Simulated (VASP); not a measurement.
Input of a VASP 6.6.1 run:

Contents of INCAR:

```
PREC = Accurate ; ENCUT = 500
EDIFF = 1E-6 ; ISMEAR = 0
SIGMA = 0.2 ; LREAL = F
LASPH = T ; NELM = 120
ALGO = Normal ; ISIF = 2
LWAVE = F ; LCHARG = F
GGA = PE ; NBANDS = 56
GGA_COMPAT = F
```

Contents of KPOINTS:

```
Automatic mesh
0
Gamma
  4 4 2
```

The input POSCAR:

```
Ta5Ti3
1.0
    3.9707914205      0.0000000000      0.0000000000
    0.0000000000      3.9707914205      0.0000000000
    0.0000000000      0.0000000000      9.1773816867
Ti Ta
3 5
Direct
    0.0000000000      0.0000000000      0.5000000000
    0.5000000000      0.5000000000      0.0000000000
    0.5000000000      0.5000000000      0.5000000000
    0.0000000000      0.5000000000      0.2529999113
    0.0000000000      0.5000000000      0.7470000887
    0.5000000000      0.0000000000      0.2529999113
    0.5000000000      0.0000000000      0.7470000887
    0.0000000000      0.0000000000      0.0000000000
```

Potentials or basis: VASP PAW PBE potentials, release 64 (Ti_sv, Ta_pv).

The run is started by

```console
$ cat potpaw_PBE.64/Ti_sv/POTCAR potpaw_PBE.64/Ta_pv/POTCAR > POTCAR
$ mpirun -np 1 vasp_std > vasp.out
```

Estimate the band gap on the k mesh.

zero (an odd number of electrons rules out a gap without spin polarisation).

Estimate the pressure.

0.0 GPa.

What does it give for the largest force?

0.011 eV/Å.

Stress tensor (GPa, compression positive):
```
 0.04  0.00  0.00
 0.00  0.04  0.00
 0.00  0.00 -0.09
```

Caveat: the k points lie up to 0.40 Å⁻¹ apart, too coarse for converged energies and pressures of a metal; spin-orbit coupling is left out, which moves the levels of the heavy elements.

Cost: the PBE single point behind this (8 atoms in its input) took 2.7 min of wall time on one MPI rank of Intel Xeon 8481C. The host was shared with other jobs, which can slow a run.
